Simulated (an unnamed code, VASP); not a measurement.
Na3TeH: VASP beside the unnamed code

Contents of INCAR:

```
SYSTEM = Na3TeH
  ALGO = Normal
  EDIFF = 1E-7
  ENCUT = 520
  GGA = PE
  ISIF = 2
  ISMEAR = 0
  LASPH = .TRUE.
  LCHARG = .FALSE.
  LREAL = .FALSE.
  LWAVE = .FALSE.
  NBANDS = 22
  NELM = 80
  PREC = Accurate
  SIGMA = 0.1
```

KPOINTS

```
k-points
0
G
  4 4 4
  0 0 0
```

Contents of POSCAR:

```
Na3TeH
1.0
    5.2138968000      0.0000000000      0.0000000000
    0.0000000000      5.2138968000      0.0000000000
    0.0000000000      0.0000000000      5.2138968000
Na Te H
3 1 1
Direct
    0.5000000000      0.0000000000      0.0000000000
    0.0000000000      0.5000000000      0.0000000000
    0.0000000000      0.0000000000      0.5000000000
    0.5000000000      0.5000000000      0.5000000000
    0.0000000000      0.0000000000      0.0000000000
```

Input for the unnamed code:

```yaml
crystal:
  lattice:
    - [5.2138968, 0.0, 0.0]
    - [0.0, 5.2138968, 0.0]
    - [0.0, 0.0, 5.2138968]
  atoms:
    - { symbol: Na, position: [0.5, 0.0, 0.0] }
    - { symbol: Na, position: [0.0, 0.5, 0.0] }
    - { symbol: Na, position: [0.0, 0.0, 0.5] }
    - { symbol: Te, position: [0.5, 0.5, 0.5] }
    - { symbol: H, position: [0.0, 0.0, 0.0] }
basis:
  ecutwfc: 420
kpoints:
  mp_grid: { grid: [4, 4, 4] }
hamiltonian:
  xc: pbe
scf:
  occupations: { method: gaussian, width: 0.1 }
  lower_state_search: "off"
output:
  forces: true
  stress: true
  eigenvalues: true
```

Alike in both runs: task single point; functional PBE; k mesh 4 × 4 × 4; occupations gaussian, width 0.1 eV; no spin polarisation.

|  | VASP | unnamed code |
| --- | --- | --- |
| version | VASP 6.6.1 | unnamed code |
| potentials or method | VASP PAW PBE potentials, release 64 (Na_pv, Te, H) | scalar-relativistic, plane waves, PAW |
| plane-wave cutoff (eV) | 520 | 420 |
| valence electrons in the cell | 28 | 44 |

```csv
,VASP,unnamed code,unnamed code less VASP
gap on the k mesh at the Fermi level (eV),1.91,1.91,+0.001
least direct gap on the mesh (eV),2.05,2.05,+0.001
pressure (GPa),-3.7,-3.7,+0.01
```

With one functional, cell and mesh, what is left measures potentials, basis and numerics. VASP's potentials hold 28 valence electrons a cell and the unnamed code's 44, so a difference there can come from the potentials and not from the codes.

Spin-orbit coupling is off throughout.

Run times:

|  | VASP | unnamed code |
| --- | --- | --- |
| wall time | not given | 5.7 s |
| run on | 1 core | 1 thread |
| processor | Intel Xeon 8259CL | Intel Xeon Platinum 8259CL (Skylake/Cascade Lake) |
| launch command | `mpirun -np 1 vasp_std > vasp.out` | `dft run input.yaml --threads 1 --pin off --max-ram 2048MiB --backend cpu --events-out ev --progress --plain --runs-dir out` |

Each run was timed once on a shared host, so it is rough. A run may also have computed things that aren't shown. The unnamed code was a development build. These times show the scale of the cost.
